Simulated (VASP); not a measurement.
A run of VASP 6.6.1 is set up as follows.

Contents of INCAR:

```
SYSTEM = SiGe2
ALGO = Normal ; EDIFF = 1E-6
ENCUT = 500 ; GGA = PE
GGA_COMPAT = .False. ; ISIF = 2
ISMEAR = 0 ; LASPH = .True.
LCHARG = .True. ; LELF = .True.
LREAL = .False. ; LVHAR = .True.
LWAVE = .False. ; NBANDS = 23
NELM = 120 ; PREC = Accurate
SIGMA = 0.1
```

File KPOINTS:

```
k-points
0
Gamma
  14 14 14
  0 0 0
```

Contents of POSCAR:

```
SiGe2
1.0
    0.0000000000      2.8129531260      4.2438148169
    2.6954141779      0.0000000000      4.2438148169
    2.6954141779      2.8129531260      0.0000000000
Si Ge
1 2
Direct
    0.5000000000      0.5000000000      0.5000000000
    0.0000000000      0.5000000000      0.5000000000
    0.5000000000      0.0000000000      0.0000000000
```

Potentials or basis: VASP PAW PBE potentials, release 64 (Si, Ge_d).

Run with:

```bash
$ cat potpaw_PBE.64/Si/POTCAR potpaw_PBE.64/Ge_d/POTCAR > POTCAR
$ mpirun -np 1 vasp_std > vasp.out
```

Problem. What does it give for the band gap on the k mesh?

Solution. Zero (bands 16 and 17 overlap by 2.90 eV).

Problem. Predict the pressure.

Solution. -0.1 GPa.

The PBE single point behind this (3 atoms in its input) took 16 min on one MPI rank of virtual AMD Turin. The host was shared with other jobs, which can slow a run.
